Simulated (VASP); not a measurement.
# Rb (I4/mmm) in VASP: a series of runs

Runs on Rb. Level: PBEsol. Tasks: single point.

Program: VASP 6.6.1. These are calculated values, not measurements. Logs are shortened: lines on timing, memory, paths and dates and some standing lists are left out, and cuts for length are marked.

### Step 1. The cell of the first run

It takes space group I4/mmm (No. 139, tetragonal). The conventional cell has a = 4.993 Å, b = 4.993 Å, c = 7.171 Å, α = 90.00°, β = 90.00°, γ = 90.00°.

### Step 2. Single point, PBEsol (strain -0.030 along x and y, -0.015 along z)

Contents of INCAR:

```
ALGO = Fast
EDIFF = 1E-6
ENCUT = 520
GGA = PS
ISIF = 2
ISMEAR = 0
LASPH = T
LCHARG = F
LREAL = F
LWAVE = F
NBANDS = 10
NELM = 60
PREC = Accurate
SIGMA = 0.15
```

Contents of KPOINTS:

```
k-points
0
Gamma
  12 12 12
```

Contents of POSCAR:

```
Rb
1.0
    0.0000000000      3.5306881299      3.5852864000
    3.5306881299      0.0000000000      3.5852864000
    3.5306881299      3.5306881299      0.0000000000
Rb
1
Direct
    0.0000000000      0.0000000000      0.0000000000
```

Potentials or basis: VASP PAW PBE potentials, release 64 (Rb_sv).

On the command line:

```console
$ cat potpaw_PBE.64/Rb_sv/POTCAR > POTCAR
$ mpirun -np 1 vasp_std > vasp.out
```

OUTCAR:

```text
EDIFF = 1E-6
   ENCUT = 520
   GGA = PS
   ISIF = 2
   ISMEAR = 0
   LASPH = T
   LREAL = F
   NELM = 60
   PREC = Accurate

 ion  position               nearest neighbor table
   1  0.000  0.000  0.000-

  LATTYP: Found a body centered tetragonal cell.
 ALAT       =     4.9931470378
 C/A-ratio  =     1.4360828443

  Lattice vectors:

 A1 = (  -3.5306881299,   0.0000000000,   3.5852864000)
 A2 = (   3.5306881299,   0.0000000000,   3.5852864000)
 A3 = (   0.0000000000,   3.5306881299,  -3.5852864000)

Analysis of symmetry for initial positions (statically):
=====================================================================
 Subroutine PRICEL returns:
 Original cell was already a primitive cell.

 Routine SETGRP: Setting up the symmetry group for a
 body centered tetragonal supercell.

 Subroutine GETGRP returns: Found 16 space group operations
 (whereof 16 operations were pure point group operations)
 out of a pool of 16 trial point group operations.

The static configuration has the point symmetry D_4h.

Analysis of symmetry for dynamics (positions and initial velocities):
=====================================================================
 Subroutine PRICEL returns:
 Original cell was already a primitive cell.

 Routine SETGRP: Setting up the symmetry group for a
 body centered tetragonal supercell.

 Subroutine GETGRP returns: Found 16 space group operations
 (whereof 16 operations were pure point group operations)
 out of a pool of 16 trial point group operations.

The dynamic configuration has the point symmetry D_4h.

 Subroutine INISYM returns: Found 16 space group operations
 (whereof 16 operations are pure point group operations),
 and found     1 'primitive' translations

----------------------------------------------------------------------------------------

                                     Primitive cell

  volume of cell :      89.3866

  direct lattice vectors                    reciprocal lattice vectors
     0.000000000  3.530688130  3.585286400    -0.141615453  0.141615453  0.139458873
     3.530688130  0.000000000  3.585286400     0.141615453 -0.141615453  0.139458873
     3.530688130  3.530688130  0.000000000     0.141615453  0.141615453 -0.139458873

  length of vectors
     5.031901951  5.031901951  4.993147038     0.244046410  0.244046410  0.244046410

  position of ions in fractional coordinates (direct lattice)
     0.000000000  0.000000000  0.000000000

  ion indices of the primitive-cell ions
   primitive index   ion index
                 1           1

----------------------------------------------------------------------------------------

 KPOINTS: k-points

Automatic generation of k-mesh.
 Grid dimensions read from file:
 generate k-points for:   12   12   12

 Generating k-lattice:

  Cartesian coordinates                     Fractional coordinates (reciprocal lattice)
    -0.011801288  0.011801288  0.011621573     0.083333333  0.000000000  0.000000000
     0.011801288 -0.011801288  0.011621573     0.000000000  0.083333333  0.000000000
     0.011801288  0.011801288 -0.011621573     0.000000000  0.000000000  0.083333333

  Length of vectors
     0.020337201  0.020337201  0.020337201

  Shift w.r.t. Gamma in fractional coordinates (k-lattice)
     0.000000000  0.000000000  0.000000000

 Subroutine IBZKPT returns following result:
 ===========================================

 Found    163 irreducible k-points:

 Following reciprocal coordinates:
            Coordinates               Weight
  0.000000  0.000000  0.000000      1.000000
  0.083333 -0.000000  0.000000      8.000000
  0.166667  0.000000  0.000000      8.000000
  0.250000  0.000000  0.000000      8.000000
  0.333333  0.000000  0.000000      8.000000
  0.416667  0.000000  0.000000      8.000000
[... 16 lines left out ...]
  0.500000  0.166667  0.000000      8.000000
 -0.416667  0.166667  0.000000      8.000000
 [... further k-points ...]
   k-points           NKPTS =    163   k-points in BZ     NKDIM =    163   number of bands    NBANDS=     10
   number of dos      NEDOS =    301   number of ions     NIONS =      1
   total plane-waves  NPLWV =  64000
   dimension x,y,z NGX =    40 NGY =   40 NGZ =   40
   dimension x,y,z NGXF=    80 NGYF=   80 NGZF=   80
   ions per type =               1
   NGX,Y,Z   is equivalent  to a cutoff of  13.22, 13.22, 13.32 a.u.
   NGXF,Y,Z  is equivalent  to a cutoff of  26.43, 26.43, 26.64 a.u.
 SYSTEM =  unknown system
   PREC   = accura    normal or accurate (medium, high low for compatibility)
   ISTART =      0    job   : 0-new  1-cont  2-samecut
   ICHARG =      2    charge: 1-file 2-atom 10-const
   ISPIN  =      1    spin polarized calculation?
   LNONCOLLINEAR =      F non collinear calculations
   LSORBIT =      F    spin-orbit coupling
   LASPH  =      T    aspherical Exc in radial PAW
   ENCUT  =  520.0 eV  38.22 Ry    6.18 a.u.   9.36  9.36  9.28*2*pi/ulx,y,z
   NELM   =     60;   NELMIN=  2; NELMDL= -5     # of ELM steps
   EDIFF  = 0.1E-05   stopping-criterion for ELM
   LREAL  =      F    real-space projection
   EDIFFG = 0.1E-04   stopping-criterion for IOM
   NSW    =      0    number of steps for IOM
   IBRION =     -1    ionic relax: 0-MD 1-quasi-New 2-CG
   NFREE  =      0    steps in history (QN), initial steepest desc. (CG)
   ISIF   =      2    stress and relaxation
   ISYM   =      2    0-nonsym 1-usesym 2-fastsym
   POTIM  = 0.5000    time-step for ionic-motion
   TEBEG  =    0.0;   TEEND  =   0.0 temperature during run
   PSTRESS=    0.0 pullay stress
   NELECT =       9.0000    total number of electrons
   NUPDOWN=      -1.0000    fix difference up-down
   EMIN   =  10.00;   EMAX   =-10.00  energy-range for DOS
   EFERMI =   0.00;   METHOD = LEGACY
   ISMEAR =     0;   SIGMA  =   0.15  broadening in eV -4-tet -1-fermi 0-gaus
   EFERMI_NEDOS =   21; number of points for ismear=-14 and -15
   IALGO  =     68    algorithm
   IMIX   =      4    mixing-type and parameters
     AMIX     =   0.40;   BMIX     =  1.00
     AMIX_MAG =   1.60;   BMIX_MAG =  1.00
  volume/ion in A,a.u.               =      89.39       603.21
  Fermi-wavevector in a.u.,A,eV,Ry     =   0.761608  1.439230  7.892014  0.580047
  Thomas-Fermi vector in A             =   1.860885
   LORBIT       =      0    0 simple, 1 ext, 2 COOP (PROOUT), +10 PAW based schemes
   GGA     = PS    functional components
   LHFCALC =     F    Hartree Fock is set to
   AEXX    =    0.0000 exact exchange contribution
   IVDW    =     0    specifies the selected vdW correction
   LEPSILON=     F    determine dielectric tensor
   LRPA    =     F    only Hartree local field effects (RPA)
 non-spin polarized calculation
 RMM-DIIS sequential band-by-band and
 Gauss-broadening in eV      SIGMA  =   0.15
  energy-cutoff  :      520.00
  volume of cell :       89.39
 maximum number of plane-waves:      2437
 NGX is ok and might be reduce to    40

 number of electron       9.0000000 magnetization

 Free energy of the ion-electron system (eV)
  ---------------------------------------------------
  ext. energy  EPLUGINS =         0.00000000
  ---------------------------------------------------
  free energy    TOTEN  =        -1.01224230 eV

  energy without entropy =       -1.00256556  energy(sigma->0) =       -1.00740393

 E-fermi :  -0.0143     XC(G=0):  -5.5650

 val. band max:       -0.0447990825   @ k =  -0.4167   0.0833   0.0000
 cond. band min:       0.0298560724   @ k =   0.5000   0.3333   0.0833
 fundamental gap:      0.0746551549
 Fermi energy:        -0.0143059823

 k-point     1 :       0.0000    0.0000    0.0000
  band No.  band energies     occupation
      1     -28.8566      2.00000
      2     -12.9030      2.00000
      3     -12.9027      2.00000
      4     -12.9027      2.00000
      5      -2.0146      2.00000
      6       3.5623      0.00000
      7       3.6166      0.00000
      8       3.6166      0.00000
      9       4.8979      0.00000
     10       5.0163      0.00000

 k-point     2 :       0.0833   -0.0000    0.0000
  band No.  band energies     occupation
      1     -28.8563      2.00000
      2     -12.9098      2.00000
      3     -12.9039      2.00000
      4     -12.9036      2.00000
      5       3.3720      0.00000
      6       3.6156      0.00000
      7       3.6529      0.00000
      8       4.8056      0.00000
      9       4.9144      0.00000
     10       7.0269      0.00000

 k-point     3 :       0.1667    0.0000    0.0000
  band No.  band energies     occupation
      1     -28.8556      2.00000
      2     -12.9286      2.00000
      3     -12.9067      2.00000
      4     -12.9059      2.00000
      5      -1.7037      2.00000
      6       2.8780      0.00000
      7       3.6682      0.00000
      8       3.7198      0.00000
      9       4.6767      0.00000
     10       4.7587      0.00000

 k-point     4 :       0.2500    0.0000    0.0000
  band No.  band energies     occupation
      1     -28.8545      2.00000
      2     -12.9542      2.00000
      3     -12.9104      2.00000
      4     -12.9091      2.00000
      5      -1.3339      2.00000
      6       2.2984      0.00000
      7       3.6267      0.00000
      8       3.7000      0.00000
      9       4.7627      0.00000
     10       4.8076      0.00000

 k-point     5 :       0.3333    0.0000    0.0000
  band No.  band energies     occupation
      1     -28.8535      2.00000
      2     -12.9794      2.00000
      3     -12.9142      2.00000
      4     -12.9123      2.00000
      5      -0.8516      2.00000
      6       1.6921      0.00000
      7       3.4970      0.00000
      8       3.5807      0.00000
      9       5.1284      0.00000
     10       5.1783      0.00000

 k-point     6 :       0.4167    0.0000    0.0000
  band No.  band energies     occupation
      1     -28.8527      2.00000
      2     -12.9976      2.00000
      3     -12.9169      2.00000
      4     -12.9146      2.00000
      5      -0.2999      1.99291
      6       1.0826      0.00000
      7       3.3849      0.00000
      8       3.4709      0.00000
      9       5.4610      0.00000
     10       5.6118      0.00000
[... 183 lines left out ...]
 k-point    21 :       0.3333    0.1667    0.0000
  band No.  band energies     occupation
      1     -28.8536      2.00000
      2     -12.9641      2.00000
      3     -12.9207      2.00000
      4     -12.9191      2.00000
      5      -0.9451      2.00000
      6       2.1295      0.00000
      7       2.9884      0.00000
      8       3.7731      0.00000
      9       4.2804      0.00000
     10       5.4710      0.00000

 k-point    22 :       0.4167    0.1667    0.0000
  band No.  band energies     occupation
      1     -28.8527      2.00000
      2     -12.9822      2.00000
      3     -12.9269      2.00000
      4     -12.9211      2.00000
      5      -0.4450      1.99995
      6       1.5961      0.00000
      7       2.7941      0.00000
      8       3.6984      0.00000
      9       4.5660      0.00000
     10       5.8028      0.00000

 k-point    23 :       0.5000    0.1667    0.0000
  band No.  band energies     occupation
      1     -28.8521      2.00000
      2     -12.9933      2.00000
      3     -12.9325      2.00000
      4     -12.9211      2.00000
      5       0.1171      0.21549
      6       1.0243      0.00000
      7       2.6873      0.00000
      8       3.6288      0.00000
      9       4.7104      0.00000
     10       5.8668      0.00000

 k-point    24 :      -0.4167    0.1667    0.0000
  band No.  band energies     occupation
      1     -28.8521      2.00000
      2     -12.9949      2.00000
      3     -12.9357      2.00000
      4     -12.9191      2.00000
      5       0.3239      0.00143
      6       0.8246      0.00000
      7       2.6246      0.00000
      8       3.6163      0.00000
      9       4.8931      0.00000
     10       5.5485      0.00000

 [... further k-points ...]

------------------------ aborting loop because EDIFF is reached ----------------------------------------

  FORCE on cell =-STRESS in cart. coord.  units (eV):
  Direction    XX          YY          ZZ          XY          YZ          ZX
  --------------------------------------------------------------------------------------
  -------------------------------------------------------------------------------------
  Total       -0.0281465     -0.0281465     -0.0352397      0.0000000      0.0000000      0.0000000
  in kB       -0.5045010     -0.5045010     -0.6316400      0.0000000      0.0000000      0.0000000
  external PRESSURE =      -0.5468807 kB  Pullay stress =       0.0000000 kB

 VOLUME and BASIS-vectors are now :
 -----------------------------------------------------------------------------
  energy-cutoff  :      520.00
  volume of cell :       89.39
      direct lattice vectors                 reciprocal lattice vectors
     0.000000000  3.530688130  3.585286400    -0.141615453  0.141615453  0.139458873
     3.530688130  0.000000000  3.585286400     0.141615453 -0.141615453  0.139458873
     3.530688130  3.530688130  0.000000000     0.141615453  0.141615453 -0.139458873

 POSITION                                       TOTAL-FORCE (eV/Angst)
 -----------------------------------------------------------------------------------
      0.00000      0.00000      0.00000         0.000000      0.000000      0.000000
 -----------------------------------------------------------------------------------
    total drift:                               -0.000000     -0.000000     -0.000000

  FREE ENERGIE OF THE ION-ELECTRON SYSTEM (eV)
  ---------------------------------------------------
  free  energy   TOTEN  =        -1.0122422979 eV

  energy  without entropy=       -1.0025655574  energy(sigma->0) =       -1.00740393
```

It took 2 min on 1 thread of Intel Xeon Platinum 8488C (Sapphire Rapids), shared host; peak memory 0.32 GiB.

Results:

```yaml
Free_energy: -1.0122 eV
Pressure: -0.1 GPa
Band_gap_on_the_k_mesh: zero (an odd number of electrons rules out a gap without spin polarisation)
```

Caveat: the cell differs from its parent crystal (strain -0.030 along x and y, -0.015 along z); the PAW data sets were made with another functional, which shifts forces and pressure a little.

(Part 1 of 2 ends here.)

The gap in the log of VASP goes by the Fermi energy; the results here count the filled bands.